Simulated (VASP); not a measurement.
# SmTa3Cl2 (I4/mmm) in VASP: single point with PBE

Aim: the single point of SmTa3Cl2 with PBE.

Program: VASP 6.6.1. These are calculated values, not measurements. Logs are shortened: lines on timing, memory, paths and dates and some standing lists are left out, and cuts for length are marked.

### Step 1. The cell of the first run

It takes space group I4/mmm (No. 139, tetragonal). Conventional cell: a = 4.875 Å, b = 4.875 Å, c = 9.982 Å, α = 90.00°, β = 90.00°, γ = 90.00°. Within 3.5 Å of Sm (site symmetry 4/mmm) lie 2 Cl at 2.63 Å and 12 Ta at 3.45 to 3.49 Å. Ta (site symmetry -4m2) has 4 Cl at 2.44 Å within 3.2 Å. Ta (site symmetry 4/mmm) has 2 Cl at 2.36 Å within 3.1 Å. Cl (site symmetry 4mm) has 5 Ta at 2.36 to 2.44 Å and 1 Sm at 2.63 Å within 3.1 Å.

The cell was built from a structure type or drawn by symmetry, and may not be a known phase.

### Step 2. Single point, PBE

The input, INCAR:

```
SYSTEM = SmTa3Cl2
PREC = Accurate ; ENCUT = 500
EDIFF = 1E-6 ; ISMEAR = 0
SIGMA = 0.2 ; LREAL = .False.
LASPH = .True. ; NELM = 200
ALGO = Normal ; ISIF = 2
LWAVE = .False. ; LCHARG = .False.
GGA = PE ; NBANDS = 38
GGA_COMPAT = .False. ; LMAXMIX = 6
```

The input, KPOINTS:

```
Automatic mesh
0
Gamma
  4 4 4
  0 0 0
```

The input, POSCAR:

```
SmTa3Cl2
1.0
   -2.4374941939      2.4374941939      4.9908389582
    2.4374941939     -2.4374941939      4.9908389582
    2.4374941939      2.4374941939     -4.9908389582
Sm Ta Cl
1 3 2
Direct
    0.0000000000      0.0000000000      0.0000000000
    0.7500000000      0.2500000000      0.5000000000
    0.2500000000      0.7500000000      0.5000000000
    0.5000000000      0.5000000000      0.0000000000
    0.2634226375      0.2634226375      0.0000000000
    0.7365773625      0.7365773625      0.0000000000
```

Potentials or basis: VASP PAW PBE potentials, release 64 (Sm_3, Ta_pv, Cl), 4f in core.

On the command line:

```sh
> cat potpaw_PBE.64/Sm_3/POTCAR potpaw_PBE.64/Ta_pv/POTCAR potpaw_PBE.64/Cl/POTCAR > POTCAR
> mpirun -np 1 vasp_std > vasp.out
```

OUTCAR:

```text
SYSTEM = SmTa3Cl2
   PREC = Accurate
   ENCUT = 500
   EDIFF = 1E-6
   ISMEAR = 0
   LREAL = .False.
   LASPH = .True.
   NELM = 200
   ISIF = 2
   GGA = PE

 ion  position               nearest neighbor table
   1  0.000  0.000  0.000-   5 2.63   6 2.63   4 3.45   4 3.45   4 3.45   4 3.45   2 3.49   2 3.49
                             3 3.49   2 3.49   2 3.49   3 3.49   3 3.49   3 3.49
   2  0.750  0.250  0.500-   5 2.44   6 2.44   5 2.44   6 2.44   3 3.45   3 3.45   3 3.45   3 3.45
                             4 3.49   4 3.49   1 3.49   4 3.49   4 3.49   1 3.49   1 3.49   1 3.49
   3  0.250  0.750  0.500-   5 2.44   6 2.44   5 2.44   6 2.44   2 3.45   2 3.45   2 3.45   2 3.45
                             4 3.49   4 3.49   1 3.49   1 3.49   4 3.49   4 3.49   1 3.49   1 3.49
   4  0.500  0.500  0.000-   5 2.36   6 2.36   1 3.45   1 3.45   1 3.45   1 3.45   3 3.49   2 3.49
                             3 3.49   2 3.49   3 3.49   3 3.49   2 3.49   2 3.49
   5  0.263  0.263  0.000-   4 2.36   3 2.44   2 2.44   3 2.44   2 2.44   1 2.63
   6  0.737  0.737  0.000-   4 2.36   2 2.44   3 2.44   2 2.44   3 2.44   1 2.63

  LATTYP: Found a body centered tetragonal cell.
 ALAT       =     4.8749883878
 C/A-ratio  =     2.0475285524

  Lattice vectors:

 A1 = (  -2.4374941939,   2.4374941939,   4.9908389582)
 A2 = (   2.4374941939,  -2.4374941939,   4.9908389582)
 A3 = (   2.4374941939,   2.4374941939,  -4.9908389582)

Analysis of symmetry for initial positions (statically):
=====================================================================
 Subroutine PRICEL returns:
 Original cell was already a primitive cell.

 Routine SETGRP: Setting up the symmetry group for a
 body centered tetragonal supercell.

 Subroutine GETGRP returns: Found 16 space group operations
 (whereof 16 operations were pure point group operations)
 out of a pool of 16 trial point group operations.

The static configuration has the point symmetry D_4h.

Analysis of symmetry for dynamics (positions and initial velocities):
=====================================================================
 Subroutine PRICEL returns:
 Original cell was already a primitive cell.

 Routine SETGRP: Setting up the symmetry group for a
 body centered tetragonal supercell.

 Subroutine GETGRP returns: Found 16 space group operations
 (whereof 16 operations were pure point group operations)
 out of a pool of 16 trial point group operations.

The dynamic configuration has the point symmetry D_4h.

 Subroutine INISYM returns: Found 16 space group operations
 (whereof 16 operations are pure point group operations),
 and found     1 'primitive' translations

----------------------------------------------------------------------------------------

                                     Primitive cell

  volume of cell :     118.6098

  direct lattice vectors                    reciprocal lattice vectors
    -2.437494194  2.437494194  4.990838958     0.000000000  0.205128694  0.100183557
     2.437494194 -2.437494194  4.990838958     0.205128694  0.000000000  0.100183557
     2.437494194  2.437494194 -4.990838958     0.205128694  0.205128694  0.000000000

  length of vectors
     6.065577417  6.065577417  6.065577417     0.228286062  0.228286062  0.290095781

  position of ions in fractional coordinates (direct lattice)
     0.000000000  0.000000000  0.000000000
     0.750000000  0.250000000  0.500000000
     0.250000000  0.750000000  0.500000000
     0.500000000  0.500000000  0.000000000
     0.263422637  0.263422637  0.000000000
     0.736577363  0.736577363  0.000000000

  ion indices of the primitive-cell ions
   primitive index   ion index
                 1           1
                 2           2
                 3           3
                 4           4
                 5           5
                 6           6

----------------------------------------------------------------------------------------

 KPOINTS: Automatic mesh

Automatic generation of k-mesh.
 Grid dimensions read from file:
 generate k-points for:    4    4    4

 Generating k-lattice:

  Cartesian coordinates                     Fractional coordinates (reciprocal lattice)
     0.000000000  0.051282173  0.025045889     0.250000000 -0.000000000  0.000000000
     0.051282173  0.000000000  0.025045889    -0.000000000  0.250000000  0.000000000
     0.051282173  0.051282173  0.000000000     0.000000000  0.000000000  0.250000000

  Length of vectors
     0.057071516  0.057071516  0.072523945

  Shift w.r.t. Gamma in fractional coordinates (k-lattice)
     0.000000000  0.000000000  0.000000000

 Subroutine IBZKPT returns following result:
 ===========================================

 Found     13 irreducible k-points:

 Following reciprocal coordinates:
            Coordinates               Weight
  0.000000  0.000000  0.000000      1.000000
  0.250000 -0.000000  0.000000      8.000000
  0.500000 -0.000000  0.000000      4.000000
  0.250000  0.250000  0.000000      8.000000
  0.500000  0.250000  0.000000     16.000000
 -0.250000  0.250000  0.000000      4.000000
  0.500000  0.500000  0.000000      2.000000
  0.250000  0.250000  0.250000      2.000000
 -0.250000  0.250000  0.250000      4.000000
  0.500000  0.500000  0.250000      4.000000
 -0.250000  0.500000  0.250000      8.000000
 -0.250000 -0.250000  0.250000      2.000000
  0.500000  0.500000  0.500000      1.000000
   k-points           NKPTS =     13   k-points in BZ     NKDIM =     13   number of bands    NBANDS=     38
   number of dos      NEDOS =    301   number of ions     NIONS =      6
   total plane-waves  NPLWV = 110592
   dimension x,y,z NGX =    48 NGY =   48 NGZ =   48
   dimension x,y,z NGXF=    96 NGYF=   96 NGZF=   96
   ions per type =               1   3   2
   NGX,Y,Z   is equivalent  to a cutoff of  13.16, 13.16, 13.16 a.u.
   NGXF,Y,Z  is equivalent  to a cutoff of  26.31, 26.31, 26.31 a.u.
 SYSTEM =  SmTa3Cl2
   PREC   = accura    normal or accurate (medium, high low for compatibility)
   ISTART =      0    job   : 0-new  1-cont  2-samecut
   ICHARG =      2    charge: 1-file 2-atom 10-const
   ISPIN  =      1    spin polarized calculation?
   LNONCOLLINEAR =      F non collinear calculations
   LSORBIT =      F    spin-orbit coupling
   LASPH  =      T    aspherical Exc in radial PAW
   ENCUT  =  500.0 eV  36.75 Ry    6.06 a.u.  11.06 11.06 11.06*2*pi/ulx,y,z
   NELM   =    200;   NELMIN=  2; NELMDL= -5     # of ELM steps
   EDIFF  = 0.1E-05   stopping-criterion for ELM
   LREAL  =      F    real-space projection
   EDIFFG = 0.1E-04   stopping-criterion for IOM
   NSW    =      0    number of steps for IOM
   IBRION =     -1    ionic relax: 0-MD 1-quasi-New 2-CG
   NFREE  =      0    steps in history (QN), initial steepest desc. (CG)
   ISIF   =      2    stress and relaxation
   ISYM   =      2    0-nonsym 1-usesym 2-fastsym
   POTIM  = 0.5000    time-step for ionic-motion
   TEBEG  =    0.0;   TEEND  =   0.0 temperature during run
   PSTRESS=    0.0 pullay stress
   NELECT =      58.0000    total number of electrons
   NUPDOWN=      -1.0000    fix difference up-down
   EMIN   =  10.00;   EMAX   =-10.00  energy-range for DOS
   EFERMI =   0.00;   METHOD = LEGACY
   ISMEAR =     0;   SIGMA  =   0.20  broadening in eV -4-tet -1-fermi 0-gaus
   EFERMI_NEDOS =   21; number of points for ismear=-14 and -15
   IALGO  =     38    algorithm
   IMIX   =      4    mixing-type and parameters
     AMIX     =   0.40;   BMIX     =  1.00
     AMIX_MAG =   1.60;   BMIX_MAG =  1.00
  volume/ion in A,a.u.               =      19.77       133.40
  Fermi-wavevector in a.u.,A,eV,Ry     =   1.289765  2.437302 22.633206  1.663494
  Thomas-Fermi vector in A             =   2.421638
   LORBIT       =      0    0 simple, 1 ext, 2 COOP (PROOUT), +10 PAW based schemes
   GGA     = PE    functional components
   LHFCALC =     F    Hartree Fock is set to
   AEXX    =    0.0000 exact exchange contribution
   IVDW    =     0    specifies the selected vdW correction
   LEPSILON=     F    determine dielectric tensor
   LRPA    =     F    only Hartree local field effects (RPA)
 non-spin polarized calculation
 Gauss-broadening in eV      SIGMA  =   0.20
  energy-cutoff  :      500.00
  volume of cell :      118.61
 maximum number of plane-waves:      3032
 NGX is ok and might be reduce to    48
   NGX = 23   NGY = 23   NGZ = 23

 number of electron      57.9999996 magnetization

 Free energy of the ion-electron system (eV)
  ---------------------------------------------------
  ext. energy  EPLUGINS =         0.00000000
  ---------------------------------------------------
  free energy    TOTEN  =       -39.45910605 eV

  energy without entropy =      -39.32473805  energy(sigma->0) =      -39.39192205

 E-fermi :   6.3562     XC(G=0): -11.4143

 val. band max:        6.3401120301   @ k =   0.5000  -0.0000   0.0000
 cond. band min:       6.4134761571   @ k =   0.5000   0.2500   0.0000
 fundamental gap:      0.0733641269
 Fermi energy:         6.3561555621

 k-point     1 :       0.0000    0.0000    0.0000
  band No.  band energies     occupation
      1     -34.4053      2.00000
      2     -29.1614      2.00000
      3     -29.1614      2.00000
      4     -29.0200      2.00000
      5     -29.0200      2.00000
      6     -29.0081      2.00000
[... 30 lines left out ...]
     37       8.3870      0.00000
     38       8.8196      0.00000

 k-point     2 :       0.2500   -0.0000    0.0000
  band No.  band energies     occupation
      1     -34.4054      2.00000
      2     -29.1643      2.00000
      3     -29.1410      2.00000
      4     -29.0543      2.00000
      5     -29.0410      2.00000
      6     -28.9818      2.00000
[... 30 lines left out ...]
     37       8.7663      0.00000
     38       9.2039      0.00000

 k-point     3 :       0.5000   -0.0000    0.0000
  band No.  band energies     occupation
      1     -34.4055      2.00000
      2     -29.1446      2.00000
      3     -29.1083      2.00000
      4     -29.0927      2.00000
      5     -29.0900      2.00000
      6     -28.9583      2.00000
[... 30 lines left out ...]
     37       8.5427      0.00000
     38       8.9503      0.00000

 k-point     4 :       0.2500    0.2500    0.0000
  band No.  band energies     occupation
      1     -34.4054      2.00000
      2     -29.2057      2.00000
      3     -29.1352      2.00000
      4     -29.0792      2.00000
      5     -29.0062      2.00000
      6     -28.9655      2.00000
[... 30 lines left out ...]
     37       9.1915      0.00000
     38       9.2157      0.00000
[... 252 lines left out ...]
      4     -29.0766      2.00000
      5     -29.0394      2.00000
      6     -28.9635      2.00000
[... 30 lines left out ...]
     37       8.7677      0.00000
     38       8.9658      0.00000

 k-point    12 :      -0.2500   -0.2500    0.2500
  band No.  band energies     occupation
      1     -34.4056      2.00000
      2     -29.1633      2.00000
      3     -29.1633      2.00000
      4     -29.0189      2.00000
      5     -29.0189      2.00000
      6     -29.0009      2.00000
[... 30 lines left out ...]
     37       8.3851      0.00000
     38       8.8183      0.00000

 k-point    13 :       0.5000    0.5000    0.5000
  band No.  band energies     occupation
      1     -34.4058      2.00000
      2     -29.1651      2.00000
      3     -29.1651      2.00000
      4     -29.0179      2.00000
      5     -29.0179      2.00000
      6     -28.9934      2.00000
[... 30 lines left out ...]
     37       8.8171      0.00000
     38       9.4641      0.00000

------------------------ aborting loop because EDIFF is reached ----------------------------------------

  FORCE on cell =-STRESS in cart. coord.  units (eV):
  Direction    XX          YY          ZZ          XY          YZ          ZX
  --------------------------------------------------------------------------------------
  -------------------------------------------------------------------------------------
  Total        0.4759337      0.4759337      0.7760385      0.0000000      0.0000000      0.0000000
  in kB        6.4288942      6.4288942     10.4826988      0.0000000      0.0000000      0.0000000
  external PRESSURE =       7.7801624 kB  Pullay stress =       0.0000000 kB

 VOLUME and BASIS-vectors are now :
 -----------------------------------------------------------------------------
  energy-cutoff  :      500.00
  volume of cell :      118.61
      direct lattice vectors                 reciprocal lattice vectors
    -2.437494194  2.437494194  4.990838958     0.000000000  0.205128694  0.100183557
     2.437494194 -2.437494194  4.990838958     0.205128694  0.000000000  0.100183557
     2.437494194  2.437494194 -4.990838958     0.205128694  0.205128694  0.000000000

 POSITION                                       TOTAL-FORCE (eV/Angst)
 -----------------------------------------------------------------------------------
      0.00000      0.00000      0.00000         0.000000      0.000000      0.000000
      0.00000      2.43749      2.49542         0.000000      0.000000      0.000000
      2.43749      0.00000      2.49542         0.000000      0.000000      0.000000
      0.00000      0.00000      4.99084         0.000000      0.000000      0.000000
      0.00000      0.00000      2.62940         0.000000      0.000000      0.004412
      0.00000      0.00000      7.35228        -0.000000     -0.000000     -0.004412
 -----------------------------------------------------------------------------------
    total drift:                                0.000000     -0.000000      0.000000

  FREE ENERGIE OF THE ION-ELECTRON SYSTEM (eV)
  ---------------------------------------------------
  free  energy   TOTEN  =       -39.4591060498 eV

  energy  without entropy=      -39.3247380550  energy(sigma->0) =      -39.39192205
```

Run time: 77 s. Hardware: 1 thread of Intel Xeon Platinum 8259CL at 2.50GHz (Skylake/Cascade Lake), shared host; peak memory 0.34 GiB.

Results:

```
Free energy            : -39.4591 eV
Pressure               : 0.8 GPa
Largest force          : 0.004 eV/Å
Band gap on the k mesh : zero (bands 29 and 30 overlap by 1.03 eV)
```

Forces on the atoms (eV/Å):
```
Sm   0.000  0.000  0.000
Ta   0.000  0.000  0.000
Ta   0.000  0.000  0.000
Ta   0.000  0.000  0.000
Cl   0.000  0.000  0.004
Cl   0.000  0.000 -0.004
```

Levels at points of the mesh, in eV from the Fermi level:
```tsv
k point	band 27	band 28	band 29	band 30	band 31	band 32
(0.00, 0.00, 0.00)	-0.98	-0.83	-0.83	-0.17	-0.11	0.47
(0.50, 0.00, 0.00)	-0.56	-0.46	-0.42	-0.02	0.44	0.47
(0.50, 0.50, 0.00)	-0.25	-0.05	0.67	0.93	1.01	1.12
(0.50, 0.50, 0.50)	-0.97	-0.97	-0.78	0.26	0.26	0.71
```

Caveat: spin-orbit coupling is left out, which moves the levels of the heavy elements; the 4f electrons are frozen in the core, so they carry no moment and show no levels; the run has no spin polarisation. With open d or f shells a metallic result of PBE can be an artefact of self-interaction; +U or a hybrid may open a gap.
